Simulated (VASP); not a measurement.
Input of a VASP 6.6.1 run:

Contents of INCAR:

```
  PREC = Accurate
  ENCUT = 400
  EDIFF = 1E-8
  ISMEAR = -1
  SIGMA = 0.05
  LREAL = False
  LASPH = True
  NELM = 120
  ALGO = Normal
  ISIF = 2
  LWAVE = False
  LCHARG = False
  GGA = CA
  LEFG = True
  ISYM = 0
  NBANDS = 12
  GGA_COMPAT = False
```

KPOINTS

```
Automatic mesh
0
Gamma
  12 12 14
```

Contents of POSCAR:

```
In
1.0
   -1.6261500000      1.6261500000      2.4986895000
    1.6261500000     -1.6261500000      2.4986895000
    1.6261500000      1.6261500000     -2.4986895000
In
1
Direct
    0.0000000000      0.0000000000      0.0000000000
```

Potentials or basis: VASP PAW LDA potentials, release 64 (In_d).

The run is started by

```bash
$ cat potpaw_LDA.64/In_d/POTCAR > POTCAR
$ mpirun -np 1 vasp_std > vasp.out
```

(1) What does it give for the band gap on the k mesh?

(2) What does it give for the pressure?

## Answers

(1) zero (an odd number of electrons rules out a gap without spin polarisation).

(2) -2.9 GPa.

Caveat: the cell differs from its parent crystal (zz strain of +1 %); without QUAD_EFG the Cq values of the log hold for a quadrupole moment of 1 mb, not for the nuclei; spin-orbit coupling is left out, which moves the levels of the heavy elements.

Timing: the VASP run behind this took 3.7 min (wall time) on one MPI rank of virtual AMD Turin. The host was shared with other jobs.
